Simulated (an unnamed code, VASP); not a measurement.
# CuO: VASP beside the unnamed code

```
Cu O
1.0
     2.87950    0.00000    0.00000
     0.03907    2.87928    0.00000
     0.01750    0.01724    5.17634
Cu O
2 2
Direct
  0.50000 0.00000 0.50000
  0.00000 0.50000 0.00000
  0.00158 0.99833 0.25011
  0.99842 0.00167 0.74989
```

Alike in both runs: task single point; functional PBEsol; k mesh 14 × 14 × 8; occupations methfessel-paxton of order 1, width 0.1 eV; no spin polarisation.

|  | VASP | unnamed code |
| --- | --- | --- |
| version | VASP 6.6.1 | unnamed code |
| potentials or method | VASP PAW PBE potentials, release 64 (Cu, O) | scalar-relativistic, plane waves, PAW |
| plane-wave cutoff (eV) | 520 | 420 |
| valence electrons in the cell | 34 | 50 |

|  | VASP | unnamed code | unnamed code less VASP |
| --- | --- | --- | --- |
| gap on the k mesh at the Fermi level (eV) | none | none | - |
| pressure (GPa) | -1.3 | -2.1 | -0.74 |
| traceless stress, the component that is largest in VASP (GPa) | -2.21 | -2.52 | -0.309 |
| rms of the force components (eV/Å) | 0.005 | 0.005 | +0.0002 |

VASP's potentials were made for PBE, not for PBEsol. Atom by atom the forces differ by 0.000 eV/Å (rms over components). A gap of «none» marks a metal or a gap that the smearing closes. VASP's potentials hold 34 valence electrons a cell and the unnamed code's 50, so a difference there can come from the potentials and not from the codes.

Run times:

|  | VASP | unnamed code |
| --- | --- | --- |
| wall time | not given | 43 s |
| run on | 1 core | 1 thread |
| processor | virtual AMD Turin | Intel Xeon Platinum 8259CL (Skylake/Cascade Lake) |
| launch command | `mpirun -np 1 vasp_std > vasp.out` | `dft run input.yaml --threads 1 --pin off --max-ram 2560MiB --backend cpu --events-out ev --progress --plain --runs-dir out` |

Each time is that of a single run on a host shared with other jobs, which can slow it. A time includes anything else that the run computed. The unnamed code was a development build.
